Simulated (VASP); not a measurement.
# Al3Ga13N16: single point with HSE06

Crystal: Al3Ga13N16.

```
CELL_PARAMETERS angstrom
8.95031 0.00000 0.00000
0.00000 8.95031 0.00000
0.00000 0.00000 8.95031
ATOMIC_POSITIONS crystal
Ga 0.99983 0.99901 0.99832
Ga 0.99887 0.50091 0.99754
Ga 0.99927 0.50063 0.50144
Ga 0.49995 0.99975 0.99763
Ga 0.50006 0.99984 0.50144
Ga 0.50069 0.50028 0.50206
Ga 0.25121 0.25051 0.99863
Ga 0.24990 0.24960 0.50091
Ga 0.25065 0.74929 0.99761
Ga 0.24924 0.75070 0.50130
Ga 0.74825 0.25155 0.99760
Ga 0.74994 0.24999 0.50128
Ga 0.74892 0.74841 0.99698
Ga 0.75035 0.74993 0.50234
Ga 0.24934 0.99972 0.25028
Ga 0.24970 0.99919 0.74907
Ga 0.25060 0.49998 0.24891
Ga 0.25133 0.50096 0.75014
Ga 0.75028 0.99996 0.25011
Ga 0.74976 0.99909 0.74885
Ga 0.74900 0.50037 0.24883
Ga 0.99952 0.24945 0.25018
Ga 0.99926 0.25003 0.74868
Ga 0.99982 0.75045 0.25009
Ga 0.49980 0.25079 0.24895
Ga 0.50015 0.74907 0.24884
Al 0.99941 0.99902 0.50047
Al 0.50044 0.49960 0.99686
Al 0.74806 0.50029 0.75014
Al 0.99852 0.74947 0.74896
Al 0.50036 0.25102 0.75015
Al 0.50023 0.74838 0.74991
N 0.12524 0.12493 0.12357
N 0.12171 0.12184 0.62180
N 0.12463 0.62523 0.12391
N 0.12269 0.62755 0.62832
N 0.62501 0.12483 0.12394
N 0.62221 0.12795 0.62822
N 0.62176 0.62152 0.12051
N 0.62531 0.62555 0.63085
N 0.37831 0.37847 0.12088
N 0.37732 0.37221 0.62779
N 0.37442 0.87518 0.12408
N 0.37831 0.87144 0.62819
N 0.87460 0.37497 0.12394
N 0.87128 0.37847 0.62820
N 0.87375 0.87389 0.12342
N 0.88067 0.87541 0.62514
N 0.37520 0.12496 0.37479
N 0.37743 0.12769 0.87087
N 0.37468 0.62494 0.37593
N 0.38111 0.62517 0.87458
N 0.87731 0.12219 0.37867
N 0.87408 0.12499 0.87435
N 0.87407 0.62497 0.37477
N 0.87420 0.62466 0.86767
N 0.12494 0.37546 0.37538
N 0.12507 0.37499 0.87379
N 0.12218 0.87774 0.37797
N 0.12193 0.87121 0.87103
N 0.62501 0.37508 0.37518
N 0.62183 0.37825 0.87096
N 0.62503 0.87430 0.37542
N 0.62194 0.87192 0.87070
```

```yaml
Program: VASP 6.6.1
Task: single point
Functional: HSE06
Potentials_or_basis: VASP PAW PBE potentials, release 64 (Ga_d, Al, N)
Cutoff: 520 eV
k_mesh: 1 × 1 × 1
Occupations: fermi-dirac, width 0.05 eV
Spin: no spin polarisation
Dipole_correction: no
Grid_for_exact_exchange_PRECFOCK: Fast
Further_INCAR_settings: LREAL = Auto; ALGO = Normal; EDIFF = 1e-07; NBANDS = 296
Share_of_exact_exchange: 0.25
Screening_parameter: 0.2079 1/Å
```

| Item | Value |
| --- | --- |
| Pressure | -0.8 GPa |
| Largest force | 0.095 eV/Å |
| Band gap on the k mesh | 3.48 eV |

Forces in eV/Å, atoms in the order of the input:
```
Ga  -0.027 -0.002 -0.011
Ga   0.015 -0.028 -0.009
Ga  -0.020  0.021  0.003
Ga   0.002 -0.010 -0.006
Ga  -0.006  0.004 -0.002
Ga   0.004 -0.015  0.008
Ga  -0.001  0.024 -0.023
Ga   0.005 -0.022 -0.006
Ga  -0.005 -0.010  0.005
Ga   0.007 -0.007  0.023
Ga   0.009 -0.024  0.005
Ga  -0.025  0.023  0.021
Ga  -0.033 -0.009 -0.031
Ga   0.023 -0.001 -0.011
Ga   0.001  0.012 -0.001
Ga   0.000 -0.013 -0.030
Ga  -0.004  0.009 -0.004
Ga   0.013 -0.015  0.021
Ga   0.003 -0.014  0.003
Ga  -0.011  0.012  0.014
Ga  -0.008 -0.022 -0.001
Ga   0.009 -0.001 -0.006
Ga  -0.017 -0.007  0.010
Ga  -0.018  0.001  0.005
Ga   0.010 -0.006  0.001
Ga  -0.022 -0.006 -0.003
Al   0.041  0.025  0.028
Al   0.000  0.056  0.022
Al   0.036  0.048 -0.006
Al   0.061  0.022 -0.007
Al   0.010  0.024 -0.010
Al   0.040  0.039  0.037
N    0.007 -0.003  0.011
N   -0.039 -0.027 -0.035
N    0.004  0.010  0.005
N   -0.074  0.041  0.029
N    0.002  0.012  0.004
N   -0.055  0.038  0.039
N   -0.012 -0.045 -0.033
N   -0.041 -0.039  0.064
N    0.042  0.024 -0.073
N    0.033 -0.062  0.041
N   -0.002  0.009  0.001
N    0.040 -0.077  0.037
N   -0.004  0.013  0.003
N   -0.068  0.031  0.035
N    0.015  0.006  0.010
N    0.058 -0.041 -0.038
N    0.001  0.004 -0.001
N    0.043  0.049 -0.045
N    0.003  0.011 -0.001
N    0.066 -0.035 -0.046
N    0.044 -0.076  0.034
N    0.006  0.003  0.002
N    0.010  0.008  0.004
N    0.001  0.005 -0.072
N    0.007  0.005  0.002
N    0.006  0.008  0.011
N   -0.074  0.043  0.032
N   -0.045 -0.033 -0.005
N    0.011  0.008  0.000
N   -0.056  0.025 -0.034
N    0.008  0.012  0.006
N   -0.031 -0.033 -0.026
```

Levels at points of the mesh, in eV from the valence-band top:
```
           k point  band 254  band 255  band 256  band 257  band 258  band 259  band 260  band 261  band 262  band 263
(0.00, 0.00, 0.00)     -0.87     -0.86     -0.01     -0.01      0.00      3.48      4.48      4.49      4.49      6.10
```

It took 17 min on 1 × NVIDIA H100 80GB with 1 thread of AMD EPYC 7R13 Processor (Zen 3), with other jobs on the host, peak memory 1.6 GiB.

Caveat: the k points lie up to 0.70 Å⁻¹ apart; the PAW data sets were made with another functional, which shifts forces and pressure a little. A k mesh can miss the band edges.
